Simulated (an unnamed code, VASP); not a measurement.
# Al4SbN3: VASP beside the unnamed code

```
CELL_PARAMETERS angstrom
5.07074 0.00000 0.03558
0.00000 3.16718 0.00000
0.03919 0.00000 7.62631
ATOMIC_POSITIONS crystal
N 0.00283 0.00000 0.23491
N 0.98961 0.50000 0.90315
N 0.49892 0.50000 0.14835
Sb 0.47047 0.00000 0.61401
Al 0.35494 0.00000 0.25047
Al 0.35919 0.50000 0.92329
Al 0.87580 0.50000 0.15246
Al 0.94824 0.00000 0.77337
```

Alike in both runs: task single point; functional r2SCAN; k mesh 6 × 8 × 4; occupations fermi-dirac, width 0.02 eV; no spin polarisation.

```csv
,VASP,unnamed code
version,VASP 6.6.1,unnamed code
potentials or method,"VASP PAW PBE potentials, release 64 (N, Sb, Al)","plane waves, PAW"
plane-wave cutoff (eV),660,500
valence electrons in the cell,32,42
```

```tsv
	VASP	unnamed code	unnamed code less VASP
pressure (GPa)	-0.1	0.0	+0.07
traceless stress, the component that is largest in VASP (GPa)	-0.14	-0.12	+0.017
rms of the force components (eV/Å)	0.024	0.014	-0.0109
```

VASP's potentials were made for PBE, not for r2SCAN. Atom by atom the forces differ by 0.015 eV/Å (rms over components). VASP's potentials hold 32 valence electrons a cell and the unnamed code's 42, so a difference there can come from the potentials and not from the codes.

Neither program's run includes spin-orbit coupling.

How long it took:

|  | VASP | unnamed code |
| --- | --- | --- |
| wall time | not given | 18 s |
| run on | 1 core | 4 threads |
| processor | virtual AMD Turin | Arm Neoverse V2 |
| launch command | `mpirun -np 1 vasp_std > vasp.out` | `dft run input.yaml --threads 4 --pin off --max-ram 6451MiB --backend cpu --events-out ev --progress --plain --runs-dir out` |

Each time is that of a single run on a host shared with other jobs, which can slow it. A time includes anything else that the run computed. The unnamed code was a development build.
